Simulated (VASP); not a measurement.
# TiCoH3 (Pm-3m) in VASP: relaxation of cell and atoms with PBE

Aim: the relaxation of cell and atoms of TiCoH3 with PBE.

All numbers are computed with VASP 6.6.1; they aren't measurements. Logs are shortened: lines on timing, memory, paths and dates and some standing lists are left out, and cuts for length are marked.

## 1. The cell of the first run

The structure is cubic, space group Pm-3m (No. 221). Conventional cell: a = 3.239 Å, b = 3.239 Å, c = 3.239 Å, α = 90.00°, β = 90.00°, γ = 90.00°. Within 3.0 Å of Ti (site symmetry m-3m) lie 12 H at 2.29 Å and 8 Co at 2.81 Å. Within 2.2 Å of Co (site symmetry m-3m) lie 6 H at 1.62 Å. Within 2.2 Å of H (site symmetry 4/mmm) lie 2 Co at 1.62 Å.

## 2. Relaxation of cell and atoms, PBE

INCAR

```
SYSTEM = TiCoH3
PREC = Accurate ; ENCUT = 600
EDIFF = 1E-7 ; ISMEAR = 0
SIGMA = 0.1 ; LREAL = .False.
LASPH = .True. ; NELM = 120
ALGO = Normal ; ISIF = 3
LWAVE = .False. ; LCHARG = .False.
GGA = PE ; IBRION = 2
NSW = 90 ; EDIFFG = -0.025
GGA_COMPAT = .False. ; NELMIN = 4
```

KPOINTS

```
regular mesh
0
Gamma
  10 10 10
  0 0 0
```

POSCAR

```
TiCoH3
1.0
    3.2392282914      0.0000000000      0.0000000000
    0.0000000000      3.2392282914      0.0000000000
    0.0000000000      0.0000000000      3.2392282914
Ti Co H
1 1 3
Direct
    1.0000000000      0.0000000000      0.0000000000
    0.5000000000      0.5000000000      0.5000000000
    0.0000000000      0.5000000000      0.5000000000
    0.5000000000      0.0000000000      0.5000000000
    0.5000000000      0.5000000000      0.0000000000
```

Potentials or basis: VASP PAW PBE potentials, release 64 (Ti_sv, Co, H).

The run is started by

```console
$ cat potpaw_PBE.64/Ti_sv/POTCAR potpaw_PBE.64/Co/POTCAR potpaw_PBE.64/H/POTCAR > POTCAR
$ mpirun -np 1 vasp_std > vasp.out
```

OUTCAR:

```text
SYSTEM = TiCoH3
   PREC = Accurate
   ENCUT = 600
   EDIFF = 1E-7
   ISMEAR = 0
   LREAL = .False.
   LASPH = .True.
   NELM = 120
   ISIF = 3
   GGA = PE
   IBRION = 2
   NSW = 90
   EDIFFG = -0.025
   NELMIN = 4

 ion  position               nearest neighbor table
   1  0.000  0.000  0.000-   2 2.81   2 2.81   2 2.81   2 2.81   2 2.81   2 2.81   2 2.81   2 2.81

   2  0.500  0.500  0.500-   3 1.62   4 1.62   5 1.62   5 1.62   4 1.62   3 1.62   1 2.81   1 2.81
                             1 2.81   1 2.81   1 2.81   1 2.81   1 2.81   1 2.81
   3  0.000  0.500  0.500-   2 1.62   2 1.62
   4  0.500  0.000  0.500-   2 1.62   2 1.62
   5  0.500  0.500  0.000-   2 1.62   2 1.62

  LATTYP: Found a simple cubic cell.
 ALAT       =     3.2392282914

  Lattice vectors:

 A1 = (   3.2392282914,   0.0000000000,   0.0000000000)
 A2 = (   0.0000000000,   3.2392282914,   0.0000000000)
 A3 = (   0.0000000000,   0.0000000000,   3.2392282914)

Analysis of symmetry for initial positions (statically):
=====================================================================
 Subroutine PRICEL returns:
 Original cell was already a primitive cell.

 Routine SETGRP: Setting up the symmetry group for a
 simple cubic supercell.

 Subroutine GETGRP returns: Found 48 space group operations
 (whereof 48 operations were pure point group operations)
 out of a pool of 48 trial point group operations.

The static configuration has the point symmetry O_h .

Analysis of symmetry for dynamics (positions and initial velocities):
=====================================================================
 Subroutine PRICEL returns:
 Original cell was already a primitive cell.

 Routine SETGRP: Setting up the symmetry group for a
 simple cubic supercell.

 Subroutine GETGRP returns: Found 48 space group operations
 (whereof 48 operations were pure point group operations)
 out of a pool of 48 trial point group operations.

The dynamic configuration has the point symmetry O_h .

 Subroutine INISYM returns: Found 48 space group operations
 (whereof 48 operations are pure point group operations),
 and found     1 'primitive' translations

----------------------------------------------------------------------------------------

                                     Primitive cell

[... 94 lines left out ...]
   ENCUT  =  600.0 eV  44.10 Ry    6.64 a.u.   6.47  6.47  6.47*2*pi/ulx,y,z
   NELM   =    120;   NELMIN=  4; NELMDL= -5     # of ELM steps
   EDIFF  = 0.1E-06   stopping-criterion for ELM
   LREAL  =      F    real-space projection
   EDIFFG = -.3E-01   stopping-criterion for IOM
   NSW    =     90    number of steps for IOM
   IBRION =      2    ionic relax: 0-MD 1-quasi-New 2-CG
   NFREE  =      1    steps in history (QN), initial steepest desc. (CG)
   ISIF   =      3    stress and relaxation
   ISYM   =      2    0-nonsym 1-usesym 2-fastsym
   POTIM  = 0.5000    time-step for ionic-motion
   TEBEG  =    0.0;   TEEND  =   0.0 temperature during run
   PSTRESS=    0.0 pullay stress
   NELECT =      24.0000    total number of electrons
   NUPDOWN=      -1.0000    fix difference up-down
   EMIN   =  10.00;   EMAX   =-10.00  energy-range for DOS
   EFERMI =   0.00;   METHOD = LEGACY
   ISMEAR =     0;   SIGMA  =   0.10  broadening in eV -4-tet -1-fermi 0-gaus
   EFERMI_NEDOS =   21; number of points for ismear=-14 and -15
   IALGO  =     38    algorithm
   IMIX   =      4    mixing-type and parameters
     AMIX     =   0.40;   BMIX     =  1.00
     AMIX_MAG =   1.60;   BMIX_MAG =  1.00
  volume/ion in A,a.u.               =       6.80        45.87
  Fermi-wavevector in a.u.,A,eV,Ry     =   1.457819  2.754879 28.915605  2.125237
  Thomas-Fermi vector in A             =   2.574576
   LORBIT       =      0    0 simple, 1 ext, 2 COOP (PROOUT), +10 PAW based schemes
   GGA     = PE    functional components
   LHFCALC =     F    Hartree Fock is set to
   AEXX    =    0.0000 exact exchange contribution
   IVDW    =     0    specifies the selected vdW correction
   LEPSILON=     F    determine dielectric tensor
   LRPA    =     F    only Hartree local field effects (RPA)
 conjugate gradient relaxation of ions
 non-spin polarized calculation
 Gauss-broadening in eV      SIGMA  =   0.10
  energy-cutoff  :      600.00
  volume of cell :       33.99
 maximum number of plane-waves:      1153
 NGX is ok and might be reduce to    28

 number of electron      24.0000004 magnetization

 Free energy of the ion-electron system (eV)
  ---------------------------------------------------
  ext. energy  EPLUGINS =         0.00000000
  ---------------------------------------------------
  free energy    TOTEN  =       -26.14417902 eV

  energy without entropy =      -26.12593833  energy(sigma->0) =      -26.13505868

 E-fermi :   8.9815     XC(G=0): -12.2539

 val. band max:        8.9783650305   @ k =   0.4000   0.1000   0.1000
 cond. band min:       9.0105834596   @ k =   0.4000   0.1000   0.0000
 fundamental gap:      0.0322184291
 Fermi energy:         8.9815088343

 k-point     1 :       0.0000    0.0000    0.0000
  band No.  band energies     occupation
      1     -48.4896      2.00000
      2     -24.6910      2.00000
      3     -24.6910      2.00000
      4     -24.6910      2.00000
      5      -2.6800      2.00000
      6       2.3006      2.00000
[... 433 lines left out ...]
      3     -24.6963      2.00000
      4     -24.6949      2.00000
      5      -1.1979      2.00000
      6       2.2653      2.00000
[... 8 lines left out ...]
     15      10.4622      0.00000
     16      11.2627      0.00000

 [... further k-points ...]
[... 5 lines left out ...]
  --------------------------------------------------------------------------------------
  -------------------------------------------------------------------------------------
  Total        0.0335404      0.0335404      0.0335404      0.0000000      0.0000000      0.0000000
  in kB        1.5810794      1.5810794      1.5810794      0.0000000      0.0000000      0.0000000
  external PRESSURE =       1.5810794 kB  Pullay stress =       0.0000000 kB

 VOLUME and BASIS-vectors are now :
 -----------------------------------------------------------------------------
  energy-cutoff  :      600.00
  volume of cell :       33.99
      direct lattice vectors                 reciprocal lattice vectors
     3.239228291  0.000000000  0.000000000     0.308715506  0.000000000  0.000000000
     0.000000000  3.239228291  0.000000000     0.000000000  0.308715506  0.000000000
     0.000000000  0.000000000  3.239228291     0.000000000  0.000000000  0.308715506

 POSITION                                       TOTAL-FORCE (eV/Angst)
 -----------------------------------------------------------------------------------
      0.00000      0.00000      0.00000         0.000000      0.000000      0.000000
      1.61961      1.61961      1.61961         0.000000      0.000000      0.000000
      0.00000      1.61961      1.61961         0.000000      0.000000      0.000000
      1.61961      0.00000      1.61961         0.000000      0.000000      0.000000
      1.61961      1.61961      0.00000         0.000000      0.000000      0.000000
 -----------------------------------------------------------------------------------
    total drift:                                0.000000      0.000000      0.000000

  FREE ENERGIE OF THE ION-ELECTRON SYSTEM (eV)
  ---------------------------------------------------
  free  energy   TOTEN  =       -26.1441790186 eV

  energy  without entropy=      -26.1259383340  energy(sigma->0) =      -26.13505868

 reached required accuracy - stopping structural energy minimisation
```

OSZICAR:

```text
N       E                     dE             d eps       ncg     rms          rms(c)
DAV:   1     0.176443682771E+03    0.17644E+03   -0.13422E+04  1792   0.205E+03
DAV:   2    -0.184089436057E+02   -0.19485E+03   -0.19277E+03  1800   0.425E+02
DAV:   3    -0.297655406785E+02   -0.11357E+02   -0.11309E+02  3064   0.113E+02
DAV:   4    -0.300601761264E+02   -0.29464E+00   -0.29115E+00  2064   0.146E+01
DAV:   5    -0.300759577835E+02   -0.15782E-01   -0.15780E-01  2856   0.286E+00    0.159E+01
DAV:   6    -0.276906022175E+02    0.23854E+01   -0.35391E+01  2440   0.453E+01    0.171E+01
DAV:   7    -0.288845692529E+02   -0.11940E+01   -0.76086E+01  2672   0.789E+01    0.147E+01
DAV:   8    -0.263182124857E+02    0.25664E+01   -0.11508E+01  2712   0.379E+01    0.378E+00
DAV:   9    -0.261470234526E+02    0.17119E+00   -0.16206E+00  2680   0.848E+00    0.111E+00
DAV:  10    -0.261450647684E+02    0.19587E-02   -0.85189E-02  2528   0.360E+00    0.386E-01
DAV:  11    -0.261442977112E+02    0.76706E-03   -0.10900E-02  2584   0.125E+00    0.120E-01
DAV:  12    -0.261441933791E+02    0.10433E-03   -0.15197E-03  2248   0.352E-01    0.426E-02
DAV:  13    -0.261441824417E+02    0.10937E-04   -0.10395E-04  2568   0.126E-01    0.138E-02
DAV:  14    -0.261441802057E+02    0.22360E-05   -0.72509E-06  2384   0.252E-02    0.805E-03
DAV:  15    -0.261441790419E+02    0.11638E-05   -0.33028E-06  2712   0.132E-02    0.758E-04
DAV:  16    -0.261441790186E+02    0.23294E-07   -0.54800E-08   936   0.266E-03
   1 F= -.26144179E+02 E0= -.26135059E+02  d E =-.261442E+02
```

CONTCAR:

```text
TiCoH3
   1.00000000000000
     3.2392282913999999    0.0000000000000000    0.0000000000000000
     0.0000000000000000    3.2392282913999999    0.0000000000000000
     0.0000000000000000    0.0000000000000000    3.2392282913999999
  Ti              Co              H
     1     1     3
Direct
     0.0000000000000000    0.0000000000000000    0.0000000000000000
     0.5000000000000000    0.5000000000000000    0.5000000000000000
     0.0000000000000000    0.5000000000000000    0.5000000000000000
     0.5000000000000000    0.0000000000000000    0.5000000000000000
     0.5000000000000000    0.5000000000000000    0.0000000000000000

  0.00000000E+00  0.00000000E+00  0.00000000E+00
  0.00000000E+00  0.00000000E+00  0.00000000E+00
  0.00000000E+00  0.00000000E+00  0.00000000E+00
  0.00000000E+00  0.00000000E+00  0.00000000E+00
  0.00000000E+00  0.00000000E+00  0.00000000E+00
```

Run time: 55 s. Hardware: 1 thread of Intel Xeon (Emerald Rapids), shared host; peak memory 0.19 GiB.

Results:

| Quantity | Value |
| --- | --- |
| Free energy | -26.1442 eV |
| Pressure after relaxing | 0.2 GPa |
| Band gap on the k mesh | zero (bands 12 and 13 overlap by 0.31 eV) |

Final structure:
```
Ti Co H
1.0
     3.23923    0.00000    0.00000
     0.00000    3.23923    0.00000
     0.00000    0.00000    3.23923
Ti Co H
1 1 3
Direct
  0.00000 0.00000 0.00000
  0.50000 0.50000 0.50000
  0.00000 0.50000 0.50000
  0.50000 0.00000 0.50000
  0.50000 0.50000 0.00000
```

Levels at points of the mesh, in eV from the Fermi level:
| k point | band 9 | band 10 | band 11 | band 12 | band 13 | band 14 | band 15 | band 16 |
| --- | --- | --- | --- | --- | --- | --- | --- | --- |
| (0.00, 0.00, 0.00) | -1.55 | -1.55 | 0.15 | 0.15 | 1.79 | 1.79 | 1.79 | 5.04 |
| (0.50, 0.00, 0.00) | -1.76 | -1.23 | -1.04 | -1.00 | -0.09 | -0.09 | 1.42 | 2.25 |
| (0.50, 0.50, 0.00) | -2.41 | -2.41 | -1.25 | -1.02 | 0.61 | 1.64 | 1.64 | 2.07 |
| (0.50, 0.50, 0.50) | -2.79 | -2.79 | -1.22 | -1.22 | 2.14 | 2.14 | 2.80 | 3.56 |

Caveat: the relaxation stopped at its first step, so nothing moved; the run has no spin polarisation. Spin polarisation is off, so any magnetic state and its effect on volume and gap are missing.

The gap in the log of VASP goes by the Fermi energy; the results here count the filled bands.